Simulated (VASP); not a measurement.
A run of VASP 6.6.1 is set up as follows.

Contents of INCAR:

```
SYSTEM = ZrGe
PREC     = Accurate       ! precision mode
ENCUT    = 410            ! plane-wave cutoff, eV
EDIFF    = 1E-6           ! SCF threshold, eV
ISMEAR   = 0              ! smearing method
SIGMA    = 0.1            ! smearing width, eV
LREAL    = .False.        ! projectors in reciprocal space
LASPH    = .True.         ! aspherical terms in the spheres
NELM     = 120            ! most SCF steps
ALGO     = Normal         ! electronic algorithm
ISIF     = 2              ! what is computed and relaxed
LWAVE    = .False.        ! write WAVECAR
LCHARG   = .True.         ! write CHGCAR
LDIPOL   = .True.       
IDIPOL   = 3            
DIPOL    = 0.5 0.5 0.500
GGA      = PE             ! functional
LELF     = .True.         ! ELF
LVHAR    = .True.       
LVACPOTAV= .True.       
NBANDS   = 20             ! bands
GGA_COMPAT= .False.      
NELMDL   = -8
```

Contents of KPOINTS:

```
regular mesh
0
Gamma
  4 4 1
  0 0 0
```

The input POSCAR:

```
ZrGe
1.0
    4.1908330000      0.0000000000      0.0000000000
   -1.3230900000      3.9764950000      0.0000000000
    0.0000000000      0.0000000000     14.0000000000
Zr Ge
1 1
Direct
    0.0000000000      0.0000000000      0.5000000000
    0.5000000000      0.5000000000      0.5000000000
```

Potentials or basis: VASP PAW PBE potentials, release 64 (Zr_sv, Ge_d).

Run with:

```sh
$ cat potpaw_PBE.64/Zr_sv/POTCAR potpaw_PBE.64/Ge_d/POTCAR > POTCAR
$ mpirun -np 1 vasp_std > vasp.out
```

Question: Predict the band gap on the k mesh.

Answer: 0.03 eV.

Caveat: the smearing spreads over this small gap.

Cost: the PBE single point behind this (2 atoms in its input) took 38 s of wall time on one MPI rank of Intel Xeon 8481C. The host was shared, so the time is rough.
